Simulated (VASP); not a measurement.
Here is a VASP 6.6.1 calculation.

The input POSCAR:

```
CaBrCl
1.0
    3.9926951618      0.0000000000      0.0000000000
   -1.9963475809      3.4577754397      0.0000000000
    0.0000000000      0.0000000000     30.9238545568
Ca Cl Br
1 1 1
Direct
    0.3333333333      0.6666666667      0.2934376500
    0.6666666667      0.3333333333      0.3441817188
    0.6666666667      0.3333333333      0.2354930031
```

INCAR.step1

```
SYSTEM = CaBrCl
  ALGO = Normal
  DIPOL = 0.5 0.5 0.291
  EDIFF = 1E-5
  ENCUT = 440
  GGA = PE
  GGA_COMPAT = .False.
  IDIPOL = 3
  ISMEAR = 0
  LASPH = .True.
  LCHARG = .False.
  LDIPOL = .True.
  LREAL = .False.
  LWAVE = .True.
  NBANDS = 19
  NELM = 120
  NELMDL = -8
  PREC = Accurate
  SIGMA = 0.01
```

File INCAR.step2:

```
SYSTEM = CaBrCl
  ALGO = Normal
  DIPOL = 0.5 0.5 0.291
  EDIFF = 1E-6
  ENCUT = 440
  GGA_COMPAT = .False.
  IDIPOL = 3
  ISIF = 2
  ISMEAR = 0
  ISTART = 1
  LASPH = .True.
  LCHARG = .False.
  LDIPOL = .True.
  LMIXTAU = .True.
  LREAL = .False.
  LWAVE = .False.
  METAGGA = R2SCAN
  NBANDS = 19
  NELM = 120
  PREC = Accurate
  SIGMA = 0.01
```

The input KPOINTS:

```
k-points
0
Gamma
  12 12 1
  0 0 0
```

Potentials or basis: VASP PAW PBE potentials, release 64 (Ca_sv, Cl, Br).

Command:

```bash
$ cat potpaw_PBE.64/Ca_sv/POTCAR potpaw_PBE.64/Cl/POTCAR potpaw_PBE.64/Br/POTCAR > POTCAR
$ cp INCAR.step1 INCAR
$ mpirun -np 1 vasp_std > vasp.out
$ cp INCAR.step2 INCAR
$ mpirun -np 1 vasp_std > vasp.out
```

What does it give for the band gap on the k mesh?

4.71 eV (least direct gap 4.90 eV).

Estimate the largest force.

0.026 eV/Å.

Forces on the atoms (eV/Å):
```
Ca   0.000  0.000  0.000
Cl   0.000  0.000  0.026
Br   0.000  0.000 -0.026
```

Caveat: the PAW data sets were made with another functional, which shifts forces and pressure a little.

The r2SCAN single point behind this (3 atoms in its input) took 17 min of wall time on one MPI rank of AMD EPYC 7R43 (Zen 3). The host was shared with other jobs, which can slow a run.
